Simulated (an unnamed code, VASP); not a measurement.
AsSe2: VASP beside the unnamed code

The input INCAR:

```
PREC = Accurate
ENCUT = 600
EDIFF = 1E-7
ISMEAR = 0
SIGMA = 0.1
LREAL = False
LASPH = True
NELM = 80
ALGO = Normal
ISIF = 3
LWAVE = False
LCHARG = False
GGA = PE
IBRION = 2
NSW = 90
EDIFFG = -0.04
```

File KPOINTS:

```
regular mesh
0
Gamma
  6 6 6
```

File POSCAR:

```
AsSe2
1.0
   -1.9638160900      1.9638160900      4.9007088600
    1.9638160900     -1.9638160900      4.9007088600
    1.9638160900      1.9638160900     -4.9007088600
As Se
1 2
Direct
    0.0000000000      0.0000000000      0.0000000000
    0.3260000100      0.3260000100      0.0000000000
    0.6739999900      0.6739999900      0.0000000000
```

Input for the unnamed code:

```yaml
crystal:
  lattice:
    - [-1.96381609, 1.96381609, 4.90070886]
    - [1.96381609, -1.96381609, 4.90070886]
    - [1.96381609, 1.96381609, -4.90070886]
  atoms:
    - { symbol: As, position: [0.0, 0.0, 0.0] }
    - { symbol: Se, position: [0.32600001, 0.32600001, 0.0] }
    - { symbol: Se, position: [0.67399999, 0.67399999, 0.0] }
basis:
  ecutwfc: 420
kpoints:
  mp_grid: { grid: [6, 6, 6] }
hamiltonian:
  xc: pbe
scf:
  occupations: { method: gaussian, width: 0.1 }
  lower_state_search: "off"
output:
  forces: true
  stress: true
  eigenvalues: true
relax:
  adjacent_minimum: "off"
  f_tol: 0.04
  max_steps: 70
  cell: { stress_tol: 0.4 }
```

Change from the starting cell: species swapped into the HoAg2 type (I4/mmm, No. 139).

Alike in both runs: task relaxation of cell and atoms; functional PBE; k mesh 6 × 6 × 6; occupations gaussian, width 0.1 eV; no spin polarisation.

```csv
,VASP,unnamed code
version,VASP 6.6.1,unnamed code
potentials or method,"VASP PAW PBE potentials, release 64 (As, Se), cutoff 600 eV","scalar-relativistic, plane waves, PAW"
valence electrons in the cell,17,47
```

The unnamed code gave:

```
gap on the k mesh at the Fermi level, each at its own relaxed structure (eV) : none
relaxed volume (Å³/atom)                                                     : 20.88
relaxed cell length with the largest relative difference (Å)                 : 5.647
```

Q: What did VASP give for the same quantities?

A: gap on the k mesh at the Fermi level, each at its own relaxed structure (eV): none; relaxed volume (Å³/atom): 20.84; relaxed cell length with the largest relative difference (Å): 5.816.

A gap of «none» marks a metal or a gap that the smearing closes. VASP's potentials hold 17 valence electrons a cell and the unnamed code's 47, so a difference there can come from the potentials and not from the codes.

The k mesh is coarse, so the values compare programs but aren't converged. Noted on VASP's run: the volume moved by over 15 %.

Time and hardware:

- unnamed code: 28 s of wall time on 1 thread of an Arm Neoverse V2, started by `dft run input.yaml --threads 1 --pin off --max-ram 2560MiB --backend cpu --events-out ev --progress --plain --runs-dir out`.

Each run was timed once on a host shared with other jobs, which can slow it. The unnamed code's time covers its whole relaxation, of 9 steps. The unnamed code was a development build.
